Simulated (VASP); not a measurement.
# Nb16H (a cell with a defect) in VASP: single point with PBE+D3(BJ)

Aim: the single point of Nb16H (a cell with a defect) with PBE+D3(BJ).

Program: VASP 6.6.1. These are calculated values, not measurements. Logs are shortened: lines on timing, memory, paths and dates and some standing lists are left out, and cuts for length are marked.

**1. The cell of the first run**

The cell holds a defect, 17 atoms: a = 6.600 Å, b = 6.600 Å, c = 6.600 Å, α = 90.00°, β = 90.00°, γ = 90.00°.

**2. Single point, PBE+D3(BJ)**

Input file INCAR:

```
PREC = Accurate
ENCUT = 520
EDIFF = 1E-7
ISMEAR = 0
SIGMA = 0.05
LREAL = Auto
LASPH = True
NELM = 100
ALGO = Normal
ISIF = 2
LWAVE = False
LCHARG = False
GGA = PE
IVDW = 12
NBANDS = 118
```

Input file KPOINTS:

```
Automatic mesh
0
Gamma
  3 3 3
```

Input file POSCAR:

```
Nb16H
1.0
    6.6000000000      0.0000000000      0.0000000000
    0.0000000000      6.6000000000      0.0000000000
    0.0000000000      0.0000000000      6.6000000000
Nb H
16 1
Direct
   -0.0006343939      0.0000357576     -0.0001850000
    0.5011996970     -0.0011515152     -0.0001840909
    0.0009680303      0.4974527273     -0.0001843939
   -0.0023290909      0.0023427273      0.4998153030
    0.2508071212      0.2496618182      0.2503456061
    0.5079127273      0.4927059091     -0.0001834848
    0.4991874242      0.0010966667      0.4998157576
    0.7513365152      0.2468743939      0.2493054545
   -0.0003369697      0.5011328788      0.4998157576
    0.2489303030      0.7558960606      0.2590925758
    0.2508063636      0.2496627273      0.7492857576
    0.5003145455      0.4998828788      0.4998159091
    0.7499415152      0.7474219697      0.2496998485
    0.7513350000      0.2468753030      0.7503283333
    0.2489292424      0.7558966667      0.7405365152
    0.7499400000      0.7474224242      0.7499318182
    0.2675353030      0.6476351515     -0.0001854545
```

Potentials or basis: VASP PAW PBE potentials, release 64 (Nb_sv, H).

Command:

```bash
> cat potpaw_PBE.64/Nb_sv/POTCAR potpaw_PBE.64/H/POTCAR > POTCAR
> mpirun -np 1 vasp_std > vasp.out
```

OUTCAR:

```text
PREC = Accurate
   ENCUT = 520
   EDIFF = 1E-7
   ISMEAR = 0
   LREAL = Auto
   LASPH = True
   NELM = 100
   ISIF = 2
   GGA = PE
   IVDW = 12
 IVDW          = 12

 ion  position               nearest neighbor table
   1  0.999  0.000  1.000-  14 2.84   8 2.84  11 2.86   5 2.86  16 2.87  13 2.87  15 2.87  10 2.87

   2  0.501  0.999  1.000-  14 2.85   8 2.85  16 2.86  13 2.86   5 2.86  11 2.86  10 2.88  15 2.88

   3  0.001  0.497  1.000-  11 2.85   5 2.85  14 2.86   8 2.86  13 2.86  16 2.86  10 2.92  15 2.92

   4  0.998  0.002  0.500-  15 2.81  10 2.81   8 2.83  14 2.83   5 2.86  11 2.86  13 2.87  16 2.87

   5  0.251  0.250  0.250-   7 2.84   3 2.85  12 2.85   4 2.86   6 2.86   1 2.86   2 2.86   9 2.87

   6  0.508  0.493  1.000-  17 1.89  14 2.82   8 2.82  13 2.85  16 2.85   5 2.86  11 2.86  10 2.98
                            15 2.98
   7  0.499  0.001  0.500-  15 2.81  10 2.81   5 2.84  11 2.84   8 2.85  14 2.85  16 2.88  13 2.88

   8  0.751  0.247  0.249-   6 2.82   4 2.83   1 2.84   2 2.85   7 2.85   3 2.86   9 2.87  12 2.88

   9  1.000  0.501  0.500-  15 2.84  10 2.84  13 2.84  16 2.84  11 2.87   5 2.87   8 2.87  14 2.87

  10  0.249  0.756  0.259-  17 1.86   7 2.81   4 2.81   9 2.84  12 2.85   1 2.87   2 2.88   3 2.92
                             6 2.98
  11  0.251  0.250  0.749-   7 2.84   3 2.85  12 2.85   4 2.86   6 2.86   1 2.86   2 2.86   9 2.87

  12  0.500  0.500  0.500-  16 2.85  13 2.85  15 2.85  10 2.85  11 2.85   5 2.85  14 2.88   8 2.88

  13  0.750  0.747  0.250-   9 2.84   6 2.85  12 2.85   2 2.86   3 2.86   1 2.87   4 2.87   7 2.88

  14  0.751  0.247  0.750-   6 2.82   4 2.83   1 2.84   2 2.85   7 2.85   3 2.86   9 2.87  12 2.88

  15  0.249  0.756  0.741-  17 1.86   7 2.81   4 2.81   9 2.84  12 2.85   1 2.87   2 2.88   3 2.92
                             6 2.98
  16  0.750  0.747  0.750-   9 2.84   6 2.85  12 2.85   2 2.86   3 2.86   1 2.87   4 2.87   7 2.88

  17  0.268  0.648  1.000-  10 1.86  15 1.86   6 1.89

  LATTYP: Found a simple cubic cell.
 ALAT       =     6.6000000000

  Lattice vectors:

 A1 = (   6.6000000000,   0.0000000000,   0.0000000000)
 A2 = (   0.0000000000,   6.6000000000,   0.0000000000)
 A3 = (   0.0000000000,   0.0000000000,   6.6000000000)

Analysis of symmetry for initial positions (statically):
=====================================================================
 Subroutine PRICEL returns:
 Original cell was already a primitive cell.

 Routine SETGRP: Setting up the symmetry group for a
 simple cubic supercell.

 Subroutine GETGRP returns: Found  2 space group operations
 (whereof  1 operations were pure point group operations)
 out of a pool of 48 trial point group operations.

The static configuration has the point symmetry C_1 .
 The point group associated with its full space group is C_1h.

Analysis of symmetry for dynamics (positions and initial velocities):
=====================================================================
 Subroutine PRICEL returns:
 Original cell was already a primitive cell.

 Routine SETGRP: Setting up the symmetry group for a
 simple cubic supercell.

 Subroutine GETGRP returns: Found  2 space group operations
 (whereof  1 operations were pure point group operations)
 out of a pool of 48 trial point group operations.

The dynamic configuration has the point symmetry C_1 .
 The point group associated with its full space group is C_1h.

 Subroutine INISYM returns: Found  2 space group operations
 (whereof  1 operations are pure point group operations),
 and found     1 'primitive' translations

----------------------------------------------------------------------------------------

                                     Primitive cell

  volume of cell :     287.4960

  direct lattice vectors                    reciprocal lattice vectors
     6.600000000  0.000000000  0.000000000     0.151515152  0.000000000  0.000000000
     0.000000000  6.600000000  0.000000000     0.000000000  0.151515152  0.000000000
     0.000000000  0.000000000  6.600000000     0.000000000  0.000000000  0.151515152

  length of vectors
     6.600000000  6.600000000  6.600000000     0.151515152  0.151515152  0.151515152

  position of ions in fractional coordinates (direct lattice)
     0.999365606  0.000035758  0.999815000
     0.501199697  0.998848485  0.999815909
     0.000968030  0.497452727  0.999815606
     0.997670909  0.002342727  0.499815303
     0.250807121  0.249661818  0.250345606
     0.507912727  0.492705909  0.999816515
[... 9 lines left out ...]
     0.749940000  0.747422424  0.749931818
     0.267535303  0.647635151  0.999814546

  ion indices of the primitive-cell ions
   primitive index   ion index
                 1           1
                 2           2
                 3           3
                 4           4
                 5           5
                 6           6
[... 9 lines left out ...]
                16          16
                17          17

----------------------------------------------------------------------------------------

 KPOINTS: Automatic mesh

Automatic generation of k-mesh.
 Grid dimensions read from file:
 generate k-points for:    3    3    3

 Generating k-lattice:

  Cartesian coordinates                     Fractional coordinates (reciprocal lattice)
     0.050505051  0.000000000  0.000000000     0.333333333  0.000000000  0.000000000
     0.000000000  0.050505051  0.000000000     0.000000000  0.333333333  0.000000000
     0.000000000  0.000000000  0.050505051     0.000000000  0.000000000  0.333333333

  Length of vectors
     0.050505051  0.050505051  0.050505051

  Shift w.r.t. Gamma in fractional coordinates (k-lattice)
     0.000000000  0.000000000  0.000000000

 Subroutine IBZKPT returns following result:
 ===========================================

 Found     10 irreducible k-points:

 Following reciprocal coordinates:
            Coordinates               Weight
  0.000000  0.000000  0.000000      1.000000
  0.333333  0.000000  0.000000      2.000000
  0.000000  0.333333  0.000000      2.000000
  0.000000  0.000000  0.333333      2.000000
  0.333333  0.333333  0.000000      2.000000
  0.000000  0.333333  0.333333      4.000000
  0.333333  0.000000  0.333333      4.000000
 -0.333333  0.333333  0.000000      2.000000
  0.333333  0.333333  0.333333      4.000000
 -0.333333  0.333333  0.333333      4.000000
   k-points           NKPTS =     10   k-points in BZ     NKDIM =     10   number of bands    NBANDS=    118
   number of dos      NEDOS =    301   number of ions     NIONS =     17
   total plane-waves  NPLWV = 125000
   dimension x,y,z NGX =    50 NGY =   50 NGZ =   50
   dimension x,y,z NGXF=   100 NGYF=  100 NGZF=  100
   ions per type =              16   1
   NGX,Y,Z   is equivalent  to a cutoff of  12.59, 12.59, 12.59 a.u.
   NGXF,Y,Z  is equivalent  to a cutoff of  25.19, 25.19, 25.19 a.u.
 SYSTEM =  unknown system
   PREC   = accura    normal or accurate (medium, high low for compatibility)
   ISTART =      0    job   : 0-new  1-cont  2-samecut
   ICHARG =      2    charge: 1-file 2-atom 10-const
   ISPIN  =      1    spin polarized calculation?
   LNONCOLLINEAR =      F non collinear calculations
   LSORBIT =      F    spin-orbit coupling
   LASPH  =      T    aspherical Exc in radial PAW
   ENCUT  =  520.0 eV  38.22 Ry    6.18 a.u.  12.27 12.27 12.27*2*pi/ulx,y,z
   NELM   =    100;   NELMIN=  2; NELMDL= -5     # of ELM steps
   EDIFF  = 0.1E-06   stopping-criterion for ELM
   LREAL  =      T    real-space projection
   EDIFFG = 0.1E-05   stopping-criterion for IOM
   NSW    =      0    number of steps for IOM
   IBRION =     -1    ionic relax: 0-MD 1-quasi-New 2-CG
   NFREE  =      0    steps in history (QN), initial steepest desc. (CG)
   ISIF   =      2    stress and relaxation
   ISYM   =      2    0-nonsym 1-usesym 2-fastsym
   POTIM  = 0.5000    time-step for ionic-motion
   TEBEG  =    0.0;   TEEND  =   0.0 temperature during run
   PSTRESS=    0.0 pullay stress
   NELECT =     209.0000    total number of electrons
   NUPDOWN=      -1.0000    fix difference up-down
   EMIN   =  10.00;   EMAX   =-10.00  energy-range for DOS
   EFERMI =   0.00;   METHOD = LEGACY
   ISMEAR =     0;   SIGMA  =   0.05  broadening in eV -4-tet -1-fermi 0-gaus
   EFERMI_NEDOS =   21; number of points for ismear=-14 and -15
   IALGO  =     38    algorithm
   IMIX   =      4    mixing-type and parameters
     AMIX     =   0.40;   BMIX     =  1.00
     AMIX_MAG =   1.60;   BMIX_MAG =  1.00
  volume/ion in A,a.u.               =      16.91       114.12
  Fermi-wavevector in a.u.,A,eV,Ry     =   1.472018  2.781710 29.481589  2.166836
  Thomas-Fermi vector in A             =   2.587083
   LORBIT       =      0    0 simple, 1 ext, 2 COOP (PROOUT), +10 PAW based schemes
   GGA     = PE    functional components
   LHFCALC =     F    Hartree Fock is set to
   AEXX    =    0.0000 exact exchange contribution
   IVDW    =    12    specifies the selected vdW correction
   LEPSILON=     F    determine dielectric tensor
   LRPA    =     F    only Hartree local field effects (RPA)
 non-spin polarized calculation
 Gauss-broadening in eV      SIGMA  =   0.05
  energy-cutoff  :      520.00
  volume of cell :      287.50
 maximum number of plane-waves:      7809
 NGX is ok and might be reduce to    50

 number of electron     209.0000022 magnetization

 Free energy of the ion-electron system (eV)
  ---------------------------------------------------
  ext. energy  EPLUGINS =         0.00000000
  ---------------------------------------------------
  free energy    TOTEN  =      -167.43074282 eV

  energy without entropy =     -167.41779034  energy(sigma->0) =     -167.42426658

 E-fermi :  11.2443     XC(G=0): -12.5426

 val. band max:       11.2310525053   @ k =   0.0000   0.3333   0.0000
 cond. band min:      11.2557932755   @ k =  -0.3333   0.3333   0.0000
 fundamental gap:      0.0247407702
 Fermi energy:        11.2442580678

 k-point     1 :       0.0000    0.0000    0.0000
  band No.  band energies     occupation
      1     -43.0815      2.00000
      2     -42.9054      2.00000
      3     -42.8930      2.00000
      4     -42.8634      2.00000
      5     -42.8589      2.00000
      6     -42.8471      2.00000
[... 108 lines left out ...]
    115      13.5344      0.00000
    116      13.5494      0.00000
[... 1069 lines left out ...]
    115      13.6607      0.00000
    116      13.6963      0.00000
 [bands above 116 left out]

------------------------ aborting loop because EDIFF is reached ----------------------------------------

 Edisp (eV)  -12.01383

 E8    (eV) :    -5.8008

  FORCE on cell =-STRESS in cart. coord.  units (eV):
  Direction    XX          YY          ZZ          XY          YZ          ZX
  --------------------------------------------------------------------------------------
  -------------------------------------------------------------------------------------
  Total      -9.31740    -9.01450    -7.51925    -0.57021     0.00000     0.00000
  in kB     -51.92467   -50.23662   -41.90380    -3.17773     0.00000     0.00000
  external pressure =      -48.02 kB  Pullay stress =        0.00 kB

 VOLUME and BASIS-vectors are now :
 -----------------------------------------------------------------------------
  energy-cutoff  :      520.00
  volume of cell :      287.50
      direct lattice vectors                 reciprocal lattice vectors
     6.600000000  0.000000000  0.000000000     0.151515152  0.000000000  0.000000000
     0.000000000  6.600000000  0.000000000     0.000000000  0.151515152  0.000000000
     0.000000000  0.000000000  6.600000000     0.000000000  0.000000000  0.151515152

 POSITION                                       TOTAL-FORCE (eV/Angst)
 -----------------------------------------------------------------------------------
      6.59581      0.00024      6.59878         0.016462      0.031217      0.000000
      3.30792      6.59240      6.59879         0.022975      0.034602      0.000000
      0.00639      3.28319      6.59878        -0.004565      0.000098      0.000000
      6.58463      0.01546      3.29878         0.009101      0.019615      0.000000
      1.65533      1.64777      1.65228         0.008706      0.026917      0.001644
      3.35222      3.25186      6.59879         0.019456      0.033354      0.000000
[... 9 lines left out ...]
      4.94960      4.93299      4.94955         0.020880      0.010083     -0.000453
      1.76573      4.27439      6.59878        -0.307869     -0.324760      0.000000
 -----------------------------------------------------------------------------------
    total drift:                                0.002038      0.001049     -0.230601

  FREE ENERGIE OF THE ION-ELECTRON SYSTEM (eV)
  ---------------------------------------------------
  free  energy   TOTEN  =      -179.4445710203 eV

  energy  without entropy=     -179.4316185394  energy(sigma->0) =     -179.43809478
```

It took 9.8 min on 1 thread of Intel Xeon 6975P-C (Granite Rapids), shared host; peak memory 0.47 GiB.

What came out:

| Property | Result |
| --- | --- |
| Free energy | -179.4446 eV |
| Pressure | -4.8 GPa |
| Largest force | 0.447 eV/Å |
| Band gap on the k mesh | zero (an odd number of electrons rules out a gap without spin polarisation) |
| Dispersion energy per atom | -0.707 eV |

Forces on the atoms (eV/Å):
```
Nb   0.016  0.031  0.000
Nb   0.023  0.035  0.000
Nb  -0.005  0.000  0.000
Nb   0.009  0.020  0.000
Nb   0.009  0.027  0.002
Nb   0.019  0.033  0.000
Nb   0.007  0.012  0.000
Nb   0.013  0.011 -0.002
Nb   0.026  0.025  0.000
Nb   0.050  0.030 -0.024
Nb   0.009  0.027 -0.002
Nb   0.027  0.013  0.000
Nb   0.021  0.010  0.000
Nb   0.013  0.011  0.002
Nb   0.050  0.030  0.024
Nb   0.021  0.010  0.000
H   -0.308 -0.325  0.000
```

Levels at points of the mesh, in eV from the Fermi level:
```csv
k point,band 99,band 100,band 101,band 102,band 103,band 104,band 105,band 106,band 107,band 108
"(0.00, 0.00, 0.00)",0.37,0.38,0.66,0.88,0.91,0.91,0.93,0.94,0.96,1.00
```

The gap in the log of VASP goes by the Fermi energy; the results here count the filled bands.